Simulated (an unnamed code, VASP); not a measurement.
One calculation of Ru, two programs

File INCAR:

```
PREC = Accurate
ENCUT = 520
EDIFF = 1E-6
ISMEAR = 0
SIGMA = 0.15
LREAL = F
LASPH = T
NELM = 100
ALGO = Fast
ISIF = 2
LWAVE = F
LCHARG = F
GGA = PS
NBANDS = 21
```

KPOINTS

```
regular mesh
0
Gamma
  24 24 12
```

The input POSCAR:

```
Ru
1.0
    2.7057993342      0.0000000000      0.0000000000
   -1.3528996671      2.3432909610      0.0000000000
    0.0000000000      0.0000000000      4.2819000000
Ru
2
Direct
    0.3546708458      0.7093416915      0.2032917630
    0.6666666667      0.3333333333      0.7500000000
```

Input for the unnamed code:

```yaml
crystal:
  lattice:
    - [2.7057993342, 0.0, 0.0]
    - [-1.3528996671, 2.343290961, 0.0]
    - [0.0, 0.0, 4.2819]
  atoms:
    - { symbol: Ru, position: [0.3546708458, 0.7093416915, 0.203291763] }
    - { symbol: Ru, position: [0.6666666667, 0.3333333333, 0.75] }
basis:
  ecutwfc: 420
kpoints:
  mp_grid: { grid: [24, 24, 12] }
hamiltonian:
  xc: pbesol
scf:
  occupations: { method: gaussian, width: 0.15 }
output:
  forces: true
  stress: true
  eigenvalues: true
```

Alike in both runs: task single point; functional PBEsol; k mesh 24 × 24 × 12; occupations gaussian, width 0.15 eV; no spin polarisation.

```csv
,VASP,unnamed code
version,VASP 6.6.1,unnamed code
potentials or method,"VASP PAW PBE potentials, release 64 (Ru_pv)","scalar-relativistic, plane waves, PAW"
plane-wave cutoff (eV),520,420
valence electrons in the cell,28,32
```

VASP gave:

- gap on the k mesh at the Fermi level (eV): none
- pressure (GPa): 1.8
- traceless stress, the component that is largest in VASP (GPa): 6.71
- rms of the force components (eV/Å): 1.584

Problem. What did the unnamed code give for the same quantities?

Solution. gap on the k mesh at the Fermi level (eV): none; pressure (GPa): 1.6; traceless stress, the component that is largest in VASP (GPa): 6.55; rms of the force components (eV/Å): 1.558.

VASP's potentials were made for PBE, not for PBEsol. Atom by atom the forces differ by 0.026 eV/Å (rms over components). A gap of «none» marks a metal or a gap that the smearing closes. VASP's potentials hold 28 valence electrons a cell and the unnamed code's 32, so a difference there can come from the potentials and not from the codes.

Time and hardware:

|  | unnamed code | VASP |
| --- | --- | --- |
| wall time | 27 s | not given |
| run on | 1 thread | 1 core |
| processor | Intel Xeon Platinum 8488C (Sapphire Rapids) | Intel Xeon Platinum 8259CL (Skylake/Cascade Lake) |
| launch command | `dft run input.yaml --threads 1 --pin off --max-ram 2560MiB --backend cpu --events-out ev --progress --plain --runs-dir out` | `mpirun -np 1 vasp_std > vasp.out` |

Each run was timed once on a host shared with other jobs, which can slow it. A time includes anything else that the run computed. The unnamed code was a development build.
